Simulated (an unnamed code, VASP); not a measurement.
KF: VASP beside the unnamed code

The input POSCAR:

```
KF
1.0
    0.0000000000      2.6589605554      2.6589605554
    2.6589605554      0.0000000000      2.6589605554
    2.6589605554      2.6589605554      0.0000000000
K F
1 1
Direct
    0.0000000000      0.0000000000      0.0000000000
    0.5000000000      0.5000000000      0.5000000000
```

Contents of INCAR.step1:

```
PREC = Accurate ; ENCUT = 520
EDIFF = 1E-5 ; ISMEAR = 0
SIGMA = 0.01 ; LREAL = F
LASPH = T ; NELM = 80
ALGO = Normal ; ISIF = 2
LWAVE = T ; GGA = PE
NBANDS = 15
```

INCAR.step2

```
PREC = Accurate ; ENCUT = 520
EDIFF = 1E-6 ; ISMEAR = 0
SIGMA = 0.01 ; LREAL = F
LASPH = T ; NELM = 80
ALGO = Normal ; ISIF = 2
LWAVE = F ; LCHARG = T
GGA = PE ; LHFCALC = T
HFSCREEN = 0.2079 ; PRECFOCK = Normal
LELF = T ; LVHAR = T
ISTART = 1 ; NBANDS = 15
```

The input KPOINTS:

```
regular mesh
0
Gamma
  6 6 6
```

Input for the unnamed code:

```yaml
crystal:
  lattice:
    - [0.0, 2.6589605554, 2.6589605554]
    - [2.6589605554, 0.0, 2.6589605554]
    - [2.6589605554, 2.6589605554, 0.0]
  atoms:
    - { symbol: K, position: [0.0, 0.0, 0.0] }
    - { symbol: F, position: [0.5, 0.5, 0.5] }
kpoints:
  mp_grid: { grid: [6, 6, 6] }
  band_path:
    path:
      - [0.0, 0.0, 0.0]
      - [0.5, 0.0, 0.5]
      - [0.625, 0.25, 0.625]
      - [0.375, 0.375, 0.75]
      - [0.5, 0.5, 0.5]
      - [0.5, 0.25, 0.75]
    npoints: 1
hamiltonian:
  xc: hse06
scf:
  occupations: { method: fixed }
  n_extra_bands: 4
output:
  forces: true
  stress: true
  eigenvalues: true
```

Alike in both runs: task single point; functional HSE06; k mesh 6 × 6 × 6; no spin polarisation.

|  | VASP | unnamed code |
| --- | --- | --- |
| version | VASP 6.6.1 | unnamed code |
| potentials or method | VASP PAW PBE potentials, release 64 (K_sv, F) | plane waves, PAW |
| plane-wave cutoff (eV) | 520 | 420 |
| occupations | gaussian, width 0.01 eV | fixed |
| valence electrons in the cell | 16 | 16 |

|  | VASP | unnamed code | unnamed code less VASP |
| --- | --- | --- | --- |
| gap on the k mesh at the Fermi level (eV) | 8.24 | 8.26 | +0.019 |
| pressure (GPa) | 1.1 | 1.0 | -0.11 |

The unnamed code's warnings: stress exchange threshold loose, stress scf threshold loose.
